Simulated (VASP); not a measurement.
# SiNi2 (P6_3/mmc) in VASP: single point with PBEsol

Aim: the single point of SiNi2 with PBEsol.

Everything below comes from runs of VASP 6.6.1. Logs are shortened: lines on timing, memory, paths and dates and some standing lists are left out, and cuts for length are marked.

### 1 The cell of the first run

The structure is hexagonal, space group P6_3/mmc (No. 194). The conventional cell has a = 3.869 Å, b = 3.869 Å, c = 4.917 Å, α = 90.00°, β = 90.00°, γ = 120.00°. Si (site symmetry -6m2) has 11 Ni at 2.23 to 2.55 Å within 3.0 Å. Within 3.0 Å of Ni (site symmetry -6m2) lie 5 Si at 2.23 to 2.46 Å and 6 Ni at 2.55 Å. Within 3.2 Å of Ni (site symmetry -3m) lie 8 Ni at 2.46 to 2.55 Å and 6 Si at 2.55 Å.

### 2 Single point, PBEsol

INCAR

```
ALGO = Normal
EDIFF = 1E-6
ENCUT = 600
GGA = PS
GGA_COMPAT = False
ISIF = 2
ISMEAR = 0
LASPH = True
LCHARG = True
LELF = True
LREAL = False
LVHAR = True
LWAVE = False
NBANDS = 33
NELM = 120
PREC = Accurate
SIGMA = 0.1
```

KPOINTS

```
k-points
0
Gamma
  12 12 8
```

POSCAR

```
SiNi2
1.0
    3.8686206076     -0.0000000029      0.0000000000
   -1.9343103013      3.3503237253      0.0000000000
    0.0000000000      0.0000000000      4.9173777626
Si Ni
2 4
Direct
    0.6666666667      0.3333333333      0.2500000000
    0.3333333333      0.6666666667      0.7500000000
    0.3333333333      0.6666666667      0.2500000000
    0.6666666667      0.3333333333      0.7500000000
    0.0000000000      0.0000000000      0.5000000000
    0.0000000000      0.0000000000      0.0000000000
```

Potentials or basis: VASP PAW PBE potentials, release 64 (Si, Ni).

The run is started by

```sh
$ cat potpaw_PBE.64/Si/POTCAR potpaw_PBE.64/Ni/POTCAR > POTCAR
$ mpirun -np 1 vasp_std > vasp.out
```

OUTCAR:

```text
EDIFF = 1E-6
   ENCUT = 600
   GGA = PS
   ISIF = 2
   ISMEAR = 0
   LASPH = True
   LREAL = False
   NELM = 120
   PREC = Accurate

 ion  position               nearest neighbor table
   1  0.667  0.333  0.250-   3 2.23   3 2.23   3 2.23   4 2.46   4 2.46   5 2.55   6 2.55   5 2.55
                             6 2.55   5 2.55   6 2.55
   2  0.333  0.667  0.750-   4 2.23   4 2.23   4 2.23   3 2.46   3 2.46   5 2.55   6 2.55   6 2.55
                             5 2.55   6 2.55   5 2.55
   3  0.333  0.667  0.250-   1 2.23   1 2.23   1 2.23   2 2.46   2 2.46   5 2.55   6 2.55   6 2.55
                             5 2.55   6 2.55   5 2.55
   4  0.667  0.333  0.750-   2 2.23   2 2.23   2 2.23   1 2.46   1 2.46   5 2.55   6 2.55   5 2.55
                             6 2.55   5 2.55   6 2.55
   5  0.000  0.000  0.500-   6 2.46   6 2.46   3 2.55   4 2.55   1 2.55   2 2.55   1 2.55   4 2.55
                             2 2.55   3 2.55   1 2.55   4 2.55   2 2.55   3 2.55
   6  0.000  0.000  0.000-   5 2.46   5 2.46   3 2.55   4 2.55   1 2.55   2 2.55   1 2.55   4 2.55
                             2 2.55   3 2.55   1 2.55   4 2.55   2 2.55   3 2.55

  LATTYP: Found a hexagonal cell.
 ALAT       =     3.8686206076
 C/A-ratio  =     1.2710933072

  Lattice vectors:

 A1 = (   3.8686206076,  -0.0000000029,   0.0000000000)
 A2 = (  -1.9343103013,   3.3503237253,   0.0000000000)
 A3 = (   0.0000000000,   0.0000000000,   4.9173777626)

Analysis of symmetry for initial positions (statically):
=====================================================================
 Subroutine PRICEL returns:
 Original cell was already a primitive cell.

 Routine SETGRP: Setting up the symmetry group for a
 hexagonal supercell.

 Subroutine GETGRP returns: Found 24 space group operations
 (whereof 12 operations were pure point group operations)
 out of a pool of 24 trial point group operations.

The static configuration has the point symmetry D_3d.
 The point group associated with its full space group is D_6h.

Analysis of symmetry for dynamics (positions and initial velocities):
=====================================================================
 Subroutine PRICEL returns:
 Original cell was already a primitive cell.

 Routine SETGRP: Setting up the symmetry group for a
 hexagonal supercell.

 Subroutine GETGRP returns: Found 24 space group operations
 (whereof 12 operations were pure point group operations)
 out of a pool of 24 trial point group operations.

The dynamic configuration has the point symmetry D_3d.
 The point group associated with its full space group is D_6h.

 Subroutine INISYM returns: Found 24 space group operations
 (whereof 12 operations are pure point group operations),
 and found     1 'primitive' translations

----------------------------------------------------------------------------------------

                                     Primitive cell

  volume of cell :      63.7348

  direct lattice vectors                    reciprocal lattice vectors
     3.868620608 -0.000000003  0.000000000     0.258490067  0.149239310  0.000000000
    -1.934310301  3.350323725  0.000000000     0.000000000  0.298478620  0.000000000
     0.000000000  0.000000000  4.917377763     0.000000000  0.000000000  0.203360419

  length of vectors
     3.868620608  3.868620608  4.917377763     0.298478620  0.298478620  0.203360419

  position of ions in fractional coordinates (direct lattice)
     0.666666667  0.333333333  0.250000000
     0.333333333  0.666666667  0.750000000
     0.333333333  0.666666667  0.250000000
     0.666666667  0.333333333  0.750000000
     0.000000000  0.000000000  0.500000000
     0.000000000  0.000000000  0.000000000

  ion indices of the primitive-cell ions
   primitive index   ion index
                 1           1
                 2           2
                 3           3
                 4           4
                 5           5
                 6           6

----------------------------------------------------------------------------------------

 KPOINTS: k-points

Automatic generation of k-mesh.
 Grid dimensions read from file:
 generate k-points for:   12   12    8

 Generating k-lattice:

  Cartesian coordinates                     Fractional coordinates (reciprocal lattice)
     0.021540839  0.012436609  0.000000000     0.083333333  0.000000000  0.000000000
     0.000000000  0.024873218  0.000000000    -0.000000000  0.083333333  0.000000000
     0.000000000  0.000000000  0.025420052     0.000000000  0.000000000  0.125000000

  Length of vectors
     0.024873218  0.024873218  0.025420052

  Shift w.r.t. Gamma in fractional coordinates (k-lattice)
     0.000000000  0.000000000  0.000000000

 Subroutine IBZKPT returns following result:
 ===========================================

 Found     95 irreducible k-points:

 Following reciprocal coordinates:
            Coordinates               Weight
  0.000000  0.000000  0.000000      1.000000
  0.083333  0.000000  0.000000      6.000000
  0.166667  0.000000  0.000000      6.000000
  0.250000  0.000000  0.000000      6.000000
  0.333333 -0.000000  0.000000      6.000000
  0.416667  0.000000  0.000000      6.000000
[... 16 lines left out ...]
  0.250000  0.000000  0.125000     12.000000
  0.333333 -0.000000  0.125000     12.000000
 [... further k-points ...]
   k-points           NKPTS =     95   k-points in BZ     NKDIM =     95   number of bands    NBANDS=     33
   number of dos      NEDOS =    301   number of ions     NIONS =      6
   total plane-waves  NPLWV =  40960
   dimension x,y,z NGX =    32 NGY =   32 NGZ =   40
   dimension x,y,z NGXF=    64 NGYF=   64 NGZF=   80
   ions per type =               2   4
   NGX,Y,Z   is equivalent  to a cutoff of  13.75, 13.75, 13.52 a.u.
   NGXF,Y,Z  is equivalent  to a cutoff of  27.50, 27.50, 27.05 a.u.
 SYSTEM =  unknown system
   PREC   = accura    normal or accurate (medium, high low for compatibility)
   ISTART =      0    job   : 0-new  1-cont  2-samecut
   ICHARG =      2    charge: 1-file 2-atom 10-const
   ISPIN  =      1    spin polarized calculation?
   LNONCOLLINEAR =      F non collinear calculations
   LSORBIT =      F    spin-orbit coupling
   LASPH  =      T    aspherical Exc in radial PAW
   ENCUT  =  600.0 eV  44.10 Ry    6.64 a.u.   7.73  7.73  9.82*2*pi/ulx,y,z
   NELM   =    120;   NELMIN=  2; NELMDL= -5     # of ELM steps
   EDIFF  = 0.1E-05   stopping-criterion for ELM
   LREAL  =      F    real-space projection
   EDIFFG = 0.1E-04   stopping-criterion for IOM
   NSW    =      0    number of steps for IOM
   IBRION =     -1    ionic relax: 0-MD 1-quasi-New 2-CG
   NFREE  =      0    steps in history (QN), initial steepest desc. (CG)
   ISIF   =      2    stress and relaxation
   ISYM   =      2    0-nonsym 1-usesym 2-fastsym
   POTIM  = 0.5000    time-step for ionic-motion
   TEBEG  =    0.0;   TEEND  =   0.0 temperature during run
   PSTRESS=    0.0 pullay stress
   NELECT =      48.0000    total number of electrons
   NUPDOWN=      -1.0000    fix difference up-down
   EMIN   =  10.00;   EMAX   =-10.00  energy-range for DOS
   EFERMI =   0.00;   METHOD = LEGACY
   ISMEAR =     0;   SIGMA  =   0.10  broadening in eV -4-tet -1-fermi 0-gaus
   EFERMI_NEDOS =   21; number of points for ismear=-14 and -15
   IALGO  =     38    algorithm
   IMIX   =      4    mixing-type and parameters
     AMIX     =   0.40;   BMIX     =  1.00
     AMIX_MAG =   1.60;   BMIX_MAG =  1.00
  volume/ion in A,a.u.               =      10.62        71.68
  Fermi-wavevector in a.u.,A,eV,Ry     =   1.489463  2.814677 30.184529  2.218500
  Thomas-Fermi vector in A             =   2.602368
   LORBIT       =      0    0 simple, 1 ext, 2 COOP (PROOUT), +10 PAW based schemes
   GGA     = PS    functional components
   LHFCALC =     F    Hartree Fock is set to
   AEXX    =    0.0000 exact exchange contribution
   IVDW    =     0    specifies the selected vdW correction
   LEPSILON=     F    determine dielectric tensor
   LRPA    =     F    only Hartree local field effects (RPA)
 non-spin polarized calculation
 Gauss-broadening in eV      SIGMA  =   0.10
  energy-cutoff  :      600.00
  volume of cell :       63.73
 maximum number of plane-waves:      2173
 NGX is ok and might be reduce to    32

 number of electron      47.9999986 magnetization

 Free energy of the ion-electron system (eV)
  ---------------------------------------------------
  ext. energy  EPLUGINS =         0.00000000
  ---------------------------------------------------
  free energy    TOTEN  =       -39.55975528 eV

  energy without entropy =      -39.54247159  energy(sigma->0) =      -39.55111344

 E-fermi :  11.4021     XC(G=0): -13.2168

 val. band max:       11.3889033335   @ k =   0.2500   0.0833   0.2500
 cond. band min:      11.4026140983   @ k =   0.3333  -0.0000   0.2500
 fundamental gap:      0.0137107648
 Fermi energy:        11.4020707762

 k-point     1 :       0.0000    0.0000    0.0000
  band No.  band energies     occupation
      1      -1.3985      2.00000
      2       3.1180      2.00000
      3       4.8084      2.00000
      4       6.1955      2.00000
      5       6.1955      2.00000
      6       7.3665      2.00000
[... 25 lines left out ...]
     32      17.0822      0.00000
     33      19.7764      0.00000

 k-point     2 :       0.0833    0.0000    0.0000
  band No.  band energies     occupation
      1      -1.3073      2.00000
      2       3.1338      2.00000
      3       4.8719      2.00000
      4       6.1830      2.00000
      5       6.2429      2.00000
      6       7.0430      2.00000
[... 25 lines left out ...]
     32      17.6085      0.00000
     33      19.1538      0.00000

 k-point     3 :       0.1667    0.0000    0.0000
  band No.  band energies     occupation
      1      -1.0365      2.00000
      2       3.1624      2.00000
      3       5.0581      2.00000
      4       6.0825      2.00000
      5       6.3826      2.00000
      6       6.6307      2.00000
[... 25 lines left out ...]
     32      18.3084      0.00000
     33      18.8669      0.00000

 k-point     4 :       0.2500    0.0000    0.0000
  band No.  band energies     occupation
      1      -0.5955      2.00000
      2       3.1397      2.00000
      3       5.3529      2.00000
      4       5.6234      2.00000
      5       6.4325      2.00000
      6       6.6068      2.00000
[... 25 lines left out ...]
     32      18.1772      0.00000
     33      18.4053      0.00000

 k-point     5 :       0.3333   -0.0000    0.0000
  band No.  band energies     occupation
      1      -0.0040      2.00000
      2       2.9399      2.00000
      3       4.9867      2.00000
      4       5.7271      2.00000
      5       6.5077      2.00000
      6       6.9004      2.00000
[... 604 lines left out ...]
 k-point    22 :       0.1667    0.0000    0.1250
  band No.  band energies     occupation
      1      -0.9420      2.00000
      2       2.7830      2.00000
      3       5.2088      2.00000
      4       6.2494      2.00000
      5       6.4000      2.00000
      6       6.6199      2.00000
[... 25 lines left out ...]
     32      17.9198      0.00000
     33      18.9693      0.00000

 k-point    23 :       0.2500    0.0000    0.1250
  band No.  band energies     occupation
      1      -0.5030      2.00000
      2       2.8989      2.00000
      3       5.0997      2.00000
      4       5.9161      2.00000
      5       6.5773      2.00000
      6       6.6207      2.00000
[... 25 lines left out ...]
     32      18.1866      0.00000
     33      18.9916      0.00000

 k-point    24 :       0.3333   -0.0000    0.1250
  band No.  band energies     occupation
      1       0.0851      2.00000
      2       2.8626      2.00000
      3       4.7568      2.00000
      4       5.6929      2.00000
      5       6.7848      2.00000
      6       6.9081      2.00000
[... 25 lines left out ...]
     32      18.7031      0.00000
     33      19.8191      0.00000

 [... further k-points ...]
[... 5 lines left out ...]
  --------------------------------------------------------------------------------------
  -------------------------------------------------------------------------------------
  Total        0.0498400      0.0498400     -0.0504365     -0.0000000     -0.0000000      0.0000000
  in kB        1.2528868      1.2528868     -1.2678817     -0.0000000     -0.0000000      0.0000000
  external PRESSURE =       0.4126306 kB  Pullay stress =       0.0000000 kB

 VOLUME and BASIS-vectors are now :
 -----------------------------------------------------------------------------
  energy-cutoff  :      600.00
  volume of cell :       63.73
      direct lattice vectors                 reciprocal lattice vectors
     3.868620608 -0.000000003  0.000000000     0.258490067  0.149239310  0.000000000
    -1.934310301  3.350323725  0.000000000     0.000000000  0.298478620  0.000000000
     0.000000000  0.000000000  4.917377763     0.000000000  0.000000000  0.203360419

 POSITION                                       TOTAL-FORCE (eV/Angst)
 -----------------------------------------------------------------------------------
      1.93431      1.11677      1.22934         0.000000      0.000000      0.000000
      0.00000      2.23355      3.68803        -0.000000     -0.000000      0.000000
      0.00000      2.23355      1.22934         0.000000      0.000000      0.000000
      1.93431      1.11677      3.68803        -0.000000      0.000000      0.000000
      0.00000      0.00000      2.45869         0.000000      0.000000      0.000000
      0.00000      0.00000      0.00000         0.000000      0.000000      0.000000
 -----------------------------------------------------------------------------------
    total drift:                               -0.000000      0.000000      0.000000

  FREE ENERGIE OF THE ION-ELECTRON SYSTEM (eV)
  ---------------------------------------------------
  free  energy   TOTEN  =       -39.5597552836 eV

  energy  without entropy=      -39.5424715888  energy(sigma->0) =      -39.55111344
```

Wall time 3 min (1 thread of Intel Xeon (Emerald Rapids), shared host); peak memory 0.33 GiB.

What came out:

```
Free energy            : -39.5598 eV
Pressure               : 0.0 GPa
Band gap on the k mesh : zero (bands 24 and 25 overlap by 3.38 eV)
```

Caveat: the PAW data sets were made with another functional, which shifts forces and pressure a little.
